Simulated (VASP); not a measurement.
Input of a VASP 6.6.1 run:

File INCAR:

```
SYSTEM = Al32ZnH10C4O48
PREC = Accurate
ENCUT = 520
EDIFF = 1E-6
ISMEAR = 0
SIGMA = 0.03
LREAL = Auto
LASPH = .TRUE.
NELM = 120
ALGO = Normal
ISIF = 2
LWAVE = .FALSE.
LCHARG = .FALSE.
GGA = PE
IVDW = 12
NBANDS = 264
GGA_COMPAT = .FALSE.
NELMDL = -8
```

The input KPOINTS:

```
Automatic mesh
0
G
  1 1 1
  0 0 0
```

The input POSCAR:

```
Al32ZnH10C4O48
1.0
    9.5180000000      0.0000000000      0.0000000000
   -4.7590000000      8.2428297932      0.0000000000
    0.0000000000      0.0000000000     23.6715122133
Al O Zn C H
32 48 1 4 10
Direct
    0.0000000000      0.0000000000      0.1970793700
    0.3321056428      0.1642282704      0.3808524140
    0.3296724830      0.1664521636      0.2692682627
    0.1627030580      0.3316633960      0.4192691899
   -0.0028953764     -0.0027838131      0.3698303180
    0.3333333300      0.1666666700      0.1056121800
    0.1666666700      0.3333333300      0.1764151000
    0.1641792591      0.3336390137      0.2881755971
    0.0000000000      0.5000000000      0.1970793700
    0.3386576242      0.6687750187      0.3810579687
    0.3344442418      0.6674449520      0.2692450037
    0.1683378310      0.8320192844      0.4252187866
    0.0016742211      0.5035848832      0.3708657046
    0.3333333300      0.6666666700      0.1056121800
    0.1666666700      0.8333333300      0.1764151000
    0.1687408185      0.8337517112      0.2890963802
    0.5000000000      0.0000000000      0.1970793700
    0.8304280818      0.1586123524      0.3817883022
    0.8308830021      0.1621165810      0.2696068905
    0.6719442425      0.3295543618      0.3961828569
    0.5032796341     -0.0056785889      0.3709711232
    0.8333333300      0.1666666700      0.1056121800
    0.6666666700      0.3333333300      0.1764151000
    0.6663697145      0.3337119294      0.2845832905
    0.5000000000      0.5000000000      0.1970793700
    0.8332159713      0.6701147570      0.3821370956
    0.8374757130      0.6699489622      0.2697441563
    0.6699160965      0.8421102713      0.4477169814
    0.4988545570      0.5020096973      0.3643971022
    0.8333333300      0.6666666700      0.1056121800
    0.6666666700      0.8333333300      0.1764151000
    0.6673430795      0.8328858265      0.2898601826
    0.1531200000      0.0000000000      0.1410136400
    0.0000000000      0.1531200000      0.1410136400
    0.3468800000      0.3468800000      0.1410136400
    0.4983085393      0.1747619459      0.3291836888
    0.3312527134      0.3215957758      0.3255681926
    0.1799508011      0.0125512620      0.3260997076
    0.3469879941      0.0070160684      0.4179384013
   -0.0116420451      0.3367023177      0.4177941608
    0.1626547842      0.1537368422      0.4180202787
    0.0101327130      0.3338497335      0.2347301827
    0.1644383535      0.1796344154      0.2334270123
    0.3191262975      0.4859469696      0.2334228714
    0.1531200000      0.5000000000      0.1410136400
    0.0000000000      0.6531200000      0.1410136400
    0.3468800000      0.8468800000      0.1410136400
    0.4867781659      0.6636047905      0.3245854322
    0.3345396661      0.8218938390      0.3263423966
    0.1776367156      0.5085937032      0.3280819912
    0.3487948107      0.5045224546      0.4188915851
   -0.0057803305      0.8385775703      0.4190121503
    0.1653198999      0.6529593772      0.4192315060
    0.0156579029      0.8354756250      0.2335002187
    0.1663954857      0.6790795440      0.2338118010
    0.3230329182      0.9886524778      0.2344517893
    0.6531200000      0.0000000000      0.1410136400
    0.5000000000      0.1531200000      0.1410136400
    0.8468800000      0.3468800000      0.1410136400
    0.9888994269      0.1683115479      0.3264613019
    0.8240943219      0.3258836984      0.3294394768
    0.6793802636      0.0131137281      0.3240446359
    0.8434158393      0.0002990707      0.4158546826
    0.4991468760      0.3424156095      0.4151007083
    0.6606491431      0.1510286955      0.4171763242
    0.5116520242      0.3328260483      0.2336470236
    0.6667917648      0.1803799599      0.2332731614
    0.8206292697      0.4878484553      0.2335116874
    0.6531200000      0.5000000000      0.1410136400
    0.5000000000      0.6531200000      0.1410136400
    0.8468800000      0.8468800000      0.1410136400
    0.9911799135      0.6684670765      0.3262824294
    0.8329501533      0.8178781825      0.3262089868
    0.6760157822      0.5058245834      0.3272593334
    0.8430548117      0.5079332371      0.4168485011
    0.4989046541      0.8358772934      0.4163547161
    0.6572990367      0.6554485908      0.4200389723
    0.5139118881      0.8341047186      0.2333292144
    0.6662603471      0.6775277678      0.2341877149
    0.8212727866      0.9852062503      0.2335709033
    0.5376777473      0.4951026019      0.4826683225
    0.4749943230      0.4089743889      0.5586610176
    0.3833100254      0.2227564401      0.5589311627
    0.6749714901      0.8521318386      0.5314525070
    0.7173764035      1.0230281373      0.5509634858
    0.4006139571      0.4563019967      0.5769780282
    0.5852690216      0.4579110908      0.5847060185
    0.2708651816      0.1717581542      0.5339936272
    0.3494643317      0.1733113981      0.6020532393
    0.4562423611      0.1740671044      0.5405265354
    0.7654845846      0.8218729921      0.5474602844
    0.5576719692      0.7611794878      0.5496388688
    0.8355564670      1.1160634091      0.5343330967
    0.7224745788      1.0348325379      0.5973805938
    0.6282516499      1.0553756088      0.5356199735
```

Potentials or basis: VASP PAW PBE potentials, release 64 (Al, O, Zn, C, H).

Command:

```console
$ cat potpaw_PBE.64/Al/POTCAR potpaw_PBE.64/O/POTCAR potpaw_PBE.64/Zn/POTCAR potpaw_PBE.64/C/POTCAR potpaw_PBE.64/H/POTCAR > POTCAR
$ mpirun -np 1 vasp_gam > vasp.out
```

(1) What does it give for the largest force?

(2) What does it give for the dispersion energy per atom?

Answers

(1) 6.458 eV/Å.

(2) -0.163 eV.

Caveat: the k points lie up to 0.76 Å⁻¹ apart; there is no dipole correction, which matters where the two faces differ.

The PBE+D3(BJ) single point behind this (95 atoms in its input) took 53 min on one MPI rank of Intel Xeon 8259CL. The host was shared, so the time is rough.
